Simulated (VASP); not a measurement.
Here is a VASP 6.6.1 calculation.

File INCAR:

```
PREC     = Accurate       # precision mode
ENCUT    = 500            # plane-wave cutoff, eV
EDIFF    = 1E-6           # SCF threshold, eV
ISMEAR   = -1             # smearing method
SIGMA    = 0.08           # smearing width, eV
LREAL    = False          # projectors in reciprocal space
LASPH    = True           # aspherical terms in the spheres
NELM     = 120            # most SCF steps
ALGO     = Normal         # electronic algorithm
ISIF     = 2              # what is computed and relaxed
LWAVE    = False          # write WAVECAR
LCHARG   = False          # write CHGCAR
GGA      = PS             # functional
NBANDS   = 8              # bands
GGA_COMPAT= False
```

The input KPOINTS:

```
Automatic mesh
0
Gamma
  12 12 12
```

File POSCAR:

```
Sb
1.0
    3.1600000000      0.0000000000      0.0000000000
    0.0000000000      3.1600000000      0.0000000000
    0.0000000000      0.0000000000      3.2232000000
Sb
1
Direct
    0.0000000000      0.0000000000      0.0000000000
```

Potentials or basis: VASP PAW PBE potentials, release 64 (Sb).

The run is started by

```bash
$ cat potpaw_PBE.64/Sb/POTCAR > POTCAR
$ mpirun -np 1 vasp_std > vasp.out
```

Predict the pressure.

-5.3 GPa.

Predict the band gap on the k mesh.

zero (an odd number of electrons rules out a gap without spin polarisation).

Stress tensor (GPa, compression positive):
```
-5.01  0.00  0.00
 0.00 -5.01  0.00
 0.00  0.00 -5.98
```

Caveat: the cell differs from its parent crystal (zz strain of +2 %); the cell stands under tension; the PAW data sets were made with another functional, which shifts forces and pressure a little; spin-orbit coupling is left out, which moves the levels of the heavy elements; an odd number of electrons without spin polarisation forces a metal; a magnetic or distorted state may lie lower.

The PBEsol single point behind this took 14 s of wall time on one MPI rank of Intel Xeon (Emerald Rapids). The host was shared, so the time is rough.
